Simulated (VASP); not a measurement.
A run of VASP 6.6.1 is set up as follows.

INCAR

```
PREC     = Accurate       # precision mode
ENCUT    = 520            # plane-wave cutoff, eV
EDIFF    = 1E-8           # SCF threshold, eV
ISMEAR   = -1             # smearing method
SIGMA    = 0.01           # smearing width, eV
LREAL    = F              # projectors in reciprocal space
LASPH    = T              # aspherical terms in the spheres
NELM     = 120            # most SCF steps
ALGO     = Normal         # electronic algorithm
ISIF     = 2              # what is computed and relaxed
LWAVE    = F              # write WAVECAR
LCHARG   = F              # write CHGCAR
GGA      = PS             # functional
LEFG     = T            
NBANDS   = 33             # bands
GGA_COMPAT= F
```

The input KPOINTS:

```
Automatic mesh
0
Gamma
  6 6 4
```

Contents of POSCAR:

```
ZrO2
1.0
    3.5961000000      0.0000000000      0.0000000000
    0.0000000000      3.5961000000      0.0000000000
    0.0000000000      0.0000000000      5.2287700000
Zr O
2 4
Direct
    0.0000000000      0.0000000000      0.0000000000
    0.5000000000      0.5000000000      0.5000000000
    0.0000000000      0.5000000000      0.2030000000
    0.0000000000      0.5000000000      0.7030000000
    0.5000000000      0.0000000000      0.2970000000
    0.5000000000      0.0000000000      0.7970000000
```

Potentials or basis: VASP PAW PBE potentials, release 64 (Zr_sv, O).

Command:

```console
$ cat potpaw_PBE.64/Zr_sv/POTCAR potpaw_PBE.64/O/POTCAR > POTCAR
$ mpirun -np 1 vasp_std > vasp.out
```

Q: What does it give for the pressure?

A: -3.7 GPa.

Q: What does it give for the band gap on the k mesh?

A: 3.96 eV (least direct gap 4.04 eV).

Q: What does it give for the largest force?

A: 0.112 eV/Å.

Forces in eV/Å, atoms in the order of the input:
```
Zr   0.000  0.000  0.000
Zr   0.000  0.000  0.000
O    0.000  0.000 -0.112
O    0.000  0.000 -0.112
O    0.000  0.000  0.112
O    0.000  0.000  0.112
```

Caveat: the cell differs from its parent crystal (zz strain of +1 %); the cell stands under tension; without QUAD_EFG the Cq values of the log hold for a quadrupole moment of 1 mb, not for the nuclei; the PAW data sets were made with another functional, which shifts forces and pressure a little. A k mesh can miss the band edges.

Cost: the VASP run behind this (6 atoms in its input) took 2 min (wall time) on one MPI rank of Intel Xeon 8259CL. The host was shared with other jobs.
